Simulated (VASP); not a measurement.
Here is a VASP 6.6.1 calculation.

Contents of INCAR:

```
SYSTEM = TiTe
PREC = Accurate
ENCUT = 500
EDIFF = 1E-6
ISMEAR = 0
SIGMA = 0.05
LREAL = .FALSE.
LASPH = .TRUE.
NELM = 200
ALGO = Normal
ISIF = 2
LWAVE = .FALSE.
LCHARG = .TRUE.
ISPIN = 2
MAGMOM = 1 0
LORBIT = 11
LMAXMIX = 4
LDAU = .TRUE.
LDAUTYPE = 2
LDAUL = 2 -1
LDAUU = 6 0
LDAUJ = 0 0
LDAUPRINT = 1
GGA = PE
LELF = .TRUE.
LVHAR = .TRUE.
NBANDS = 20
GGA_COMPAT = .FALSE.
```

KPOINTS

```
regular mesh
0
G
  5 5 5
  0 0 0
```

The input POSCAR:

```
TiTe
1.0
    0.0000000000      3.3105989600      3.3105989600
    3.3105989600      0.0000000000      3.3105989600
    3.3105989600      3.3105989600      0.0000000000
Ti Te
1 1
Direct
    0.0000000000      0.0000000000      0.0000000000
    0.2500000000      0.2500000000      0.2500000000
```

Potentials or basis: VASP PAW PBE potentials, release 64 (Ti_sv, Te).

The run is started by

```bash
$ cat potpaw_PBE.64/Ti_sv/POTCAR potpaw_PBE.64/Te/POTCAR > POTCAR
$ mpirun -np 1 vasp_std > vasp.out
```

Q: Predict the net moment.

A: 2.00 μB per cell.

Q: What does it give for the site moments?

A: Ti +1.74; Te -0.04 μB.

Q: Predict the band gap on the k mesh.

A: 2.32 eV (least direct gap 2.50 eV).

Eigenvalues of the final occupation matrices:
```
    site  spin  trace               eigenvalues
site 1 d     1   1.82  0.05 0.05 0.05 0.84 0.84
site 1 d     2   0.11  0.01 0.01 0.03 0.03 0.03
```

Caveat: spin-orbit coupling is left out, which moves the levels of the heavy elements; an odd mesh through Γ misses points on the zone boundary, where band edges can lie; the U is typed as a test and isn't derived for this compound.

Time and hardware: the PBE+U single point behind this (2 atoms in its input) needed 59 s on one MPI rank of Intel Xeon 8481C. The host was shared, so the time is rough.
